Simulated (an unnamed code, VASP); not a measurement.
# CoSi in VASP and in the unnamed code

```
CELL_PARAMETERS angstrom
4.38583 0.00000 0.00000
0.00000 4.38583 0.00000
0.00000 0.00000 24.68702
ATOMIC_POSITIONS crystal
Co 0.85436 0.85436 0.30380
Co 0.14564 0.35436 0.34088
Co 0.64564 0.14564 0.39263
Co 0.35436 0.64564 0.42971
Co 0.85436 0.85436 0.48146
Co 0.14564 0.35436 0.51854
Co 0.64564 0.14564 0.57029
Co 0.35436 0.64564 0.60737
Co 0.85436 0.85436 0.65912
Co 0.14564 0.35436 0.69620
Si 0.65667 0.34333 0.30576
Si 0.34333 0.84333 0.33892
Si 0.84333 0.65667 0.39459
Si 0.15667 0.15667 0.42775
Si 0.65667 0.34333 0.48342
Si 0.34333 0.84333 0.51658
Si 0.84333 0.65667 0.57225
Si 0.15667 0.15667 0.60541
Si 0.65667 0.34333 0.66108
Si 0.34333 0.84333 0.69424
```

Alike in both runs: task single point; functional PBEsol; k mesh 8 × 8 × 1; occupations gaussian, width 0.1 eV; no spin polarisation.

|  | VASP | unnamed code |
| --- | --- | --- |
| version | VASP 6.6.1 | unnamed code |
| potentials or method | VASP PAW PBE potentials, release 64 (Co, Si) | scalar-relativistic, plane waves, PAW |
| plane-wave cutoff (eV) | 520 | 420 |
| valence electrons in the cell | 130 | 210 |

The unnamed code gave:

* gap on the k mesh at the Fermi level (eV): none
* rms of the force components (eV/Å): 0.358
* work function, face that differs most (eV): 4.59

Task: Which values does VASP return?

Result: gap on the k mesh at the Fermi level (eV): none; rms of the force components (eV/Å): 0.352; work function, face that differs most (eV): 4.58.

VASP's potentials were made for PBE, not for PBEsol. A gap of «none» marks a metal or a gap that the smearing closes. VASP's potentials hold 130 valence electrons a cell and the unnamed code's 210, so a difference there can come from the potentials and not from the codes. The unnamed code's warnings: xc potential rough in thin density.

Time and hardware:

|  | VASP | unnamed code |
| --- | --- | --- |
| wall time | not given | 186 s |
| run on | 1 core | 2 threads |
| processor | Intel Xeon Platinum 8375C (Ice Lake) | Intel Xeon at 2.7 GHz |
| launch command | `mpirun -np 1 vasp_std > vasp.out` | `dft run input.yaml --threads 2 --pin off --max-ram 5120MiB --backend cpu --events-out ev --progress --plain --runs-dir out` |

Each run was timed once on a host shared with other jobs, which can slow it. A time includes anything else that the run computed. The unnamed code was a development build.
